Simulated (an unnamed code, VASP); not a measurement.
**Al11O15: VASP beside the unnamed code**

The input INCAR:

```
SYSTEM = Al11O15
  PREC = Accurate
  ENCUT = 520
  EDIFF = 1E-6
  ISMEAR = 0
  SIGMA = 0.05
  LREAL = .FALSE.
  LASPH = .TRUE.
  NELM = 120
  ALGO = Normal
  ISIF = 2
  LWAVE = .FALSE.
  LCHARG = .FALSE.
  LDIPOL = .TRUE.
  IDIPOL = 3
  DIPOL = 0.5 0.5 0.364
  GGA = PE
  NBANDS = 80
  GGA_COMPAT = .FALSE.
  NELMDL = -8
```

Contents of KPOINTS:

```
Automatic mesh
0
G
  9 9 1
  0 0 0
```

POSCAR

```
Al11O15
1.0
    4.8111002956      0.0000000000      0.0000000000
   -2.4055501478      4.1665350762      0.0000000000
    0.0000000000      0.0000000000     31.7711709837
Al O
11 15
Direct
    0.3333333333      0.6666666667      0.2158671198
    1.0000000000      0.0000000000      0.2466944026
    0.6666666667      0.3333333333      0.2552049909
    0.3333333333      0.6666666667      0.3153527577
    0.0000000000      0.0000000000      0.3296052136
    0.6666666667      0.3333333333      0.3830895151
    0.3333333333      0.6666666667      0.3991288094
    0.0000000000      0.0000000000      0.4514805892
    0.6666666667      0.3333333333      0.4680030105
    0.3333333333      0.6666666667      0.5236155842
    0.0000000000      0.0000000000      0.5347862245
    0.6819659828      0.0251008908      0.2190824195
    0.9748991092      0.6568650920      0.2190824195
    0.3431349080      0.3180340172      0.2190824195
    1.0011931621      0.3117752891      0.2872973809
    0.6882247109      0.6894178729      0.2872973809
    0.3105821271     -0.0011931621      0.2872973809
    0.3318847886      0.3594359391      0.3566959434
    0.6405640609      0.9724488495      0.3566959434
    0.0275511505      0.6681152114      0.3566959434
    0.6664150253      0.6390162944      0.4254438212
    0.3609837056      0.0273987309      0.4254438212
    0.9726012691      0.3335849747      0.4254438212
   -0.0008362443      0.6925943252      0.4944129026
    0.3074056748      0.3065694305      0.4944129026
    0.6934305695      0.0008362443      0.4944129026
```

Input for the unnamed code:

```yaml
crystal:
  lattice:
    - [4.8111002956, 0.0, 0.0]
    - [-2.4055501478, 4.1665350762, 0.0]
    - [0.0, 0.0, 31.7711709837]
  atoms:
    - { symbol: Al, position: [0.3333333333, 0.6666666667, 0.2158671198] }
    - { symbol: O, position: [0.6819659828, 0.0251008908, 0.2190824195] }
    - { symbol: O, position: [0.9748991092, 0.656865092, 0.2190824195] }
    - { symbol: O, position: [0.343134908, 0.3180340172, 0.2190824195] }
    - { symbol: Al, position: [1.0, 0.0, 0.2466944026] }
    - { symbol: Al, position: [0.6666666667, 0.3333333333, 0.2552049909] }
    - { symbol: O, position: [1.0011931621, 0.3117752891, 0.2872973809] }
    - { symbol: O, position: [0.6882247109, 0.6894178729, 0.2872973809] }
    - { symbol: O, position: [0.3105821271, -0.0011931621, 0.2872973809] }
    - { symbol: Al, position: [0.3333333333, 0.6666666667, 0.3153527577] }
    - { symbol: Al, position: [0.0, 0.0, 0.3296052136] }
    - { symbol: O, position: [0.3318847886, 0.3594359391, 0.3566959434] }
    - { symbol: O, position: [0.6405640609, 0.9724488495, 0.3566959434] }
    - { symbol: O, position: [0.0275511505, 0.6681152114, 0.3566959434] }
    - { symbol: Al, position: [0.6666666667, 0.3333333333, 0.3830895151] }
    - { symbol: Al, position: [0.3333333333, 0.6666666667, 0.3991288094] }
    - { symbol: O, position: [0.6664150253, 0.6390162944, 0.4254438212] }
    - { symbol: O, position: [0.3609837056, 0.0273987309, 0.4254438212] }
    - { symbol: O, position: [0.9726012691, 0.3335849747, 0.4254438212] }
    - { symbol: Al, position: [0.0, 0.0, 0.4514805892] }
    - { symbol: Al, position: [0.6666666667, 0.3333333333, 0.4680030105] }
    - { symbol: O, position: [-0.0008362443, 0.6925943252, 0.4944129026] }
    - { symbol: O, position: [0.3074056748, 0.3065694305, 0.4944129026] }
    - { symbol: O, position: [0.6934305695, 0.0008362443, 0.4944129026] }
    - { symbol: Al, position: [0.3333333333, 0.6666666667, 0.5236155842] }
    - { symbol: Al, position: [0.0, 0.0, 0.5347862245] }
basis:
  ecutwfc: 420
kpoints:
  mp_grid: { grid: [9, 9, 1] }
hamiltonian:
  xc: pbe
  pseudopotentials: { kind: paw, paw: { folder: soft_1 } }
scf:
  occupations: { method: gaussian, width: 0.05 }
  n_extra_bands: 14
  max_iter: 160
output:
  forces: true
  eigenvalues: true
efield:
  axis: 3
  dipole_correction: true
```

Alike in both runs: task single point; functional PBE; k mesh 9 × 9 × 1; occupations gaussian, width 0.05 eV; no spin polarisation.

```csv
,VASP,unnamed code
version,VASP 6.6.1,unnamed code
potentials or method,"VASP PAW PBE potentials, release 64 (Al, O), cutoff 520 eV","scalar-relativistic, plane waves, PAW"
valence electrons in the cell,123,123
```

|  | VASP | unnamed code | unnamed code less VASP |
| --- | --- | --- | --- |
| gap on the k mesh at the Fermi level (eV) | none | none | - |
| rms of the force components (eV/Å) | 0.137 | 0.137 | +0.0003 |

A gap of «none» marks a metal or a gap that the smearing closes. The unnamed code's warnings: vacuum below fermi.

How long it took:

- unnamed code: 6.9 s of wall time on 1 NVIDIA H100 GPU, with 4 threads of an AMD EPYC 7R13 (Zen 3).

Each time is that of a single run on a shared host, so it is rough. A run may also have computed things that aren't shown. The unnamed code was a development build. These times show the scale of the cost.
